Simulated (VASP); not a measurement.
Here is a VASP 6.6.1 calculation.

Contents of INCAR:

```
  ALGO = Normal
  EDIFF = 1E-6
  ENCUT = 520
  GGA = PE
  ISIF = 2
  ISMEAR = 0
  ISPIN = 2
  LASPH = True
  LCHARG = True
  LELF = True
  LORBIT = 11
  LREAL = False
  LVHAR = True
  LWAVE = False
  MAGMOM = 0.5 0.5
  NBANDS = 15
  NELM = 150
  PREC = Accurate
  SIGMA = 0.05
```

Contents of KPOINTS:

```
k-points
0
Gamma
  1 1 25
```

Contents of POSCAR:

```
BN
1.0
    9.6000000000      0.0000000000      0.0000000000
    0.0000000000      9.3000000000      0.0000000000
    0.0000000000      0.0000000000      2.5426545621
B N
1 1
Direct
    0.4668925187      0.5000000000      0.0000000000
    0.5331074813      0.5000000000      0.5000000000
```

Potentials or basis: VASP PAW PBE potentials, release 64 (B, N).

Run with:

```sh
$ cat potpaw_PBE.64/B/POTCAR potpaw_PBE.64/N/POTCAR > POTCAR
$ mpirun -np 1 vasp_std > vasp.out
```

(1) What does it give for the largest force?

(2) Predict the net moment.

(3) What does it give for the band gap on the k mesh?

Results:

(1) 5.782 eV/Å.

(2) 0.00 μB per cell.

(3) 1.67 eV.

Run time: the PBE single point behind this (2 atoms in its input) took 94 s of wall time on one MPI rank of Intel Xeon Platinum 8259CL (Skylake/Cascade Lake). The host was shared, so the time is rough.
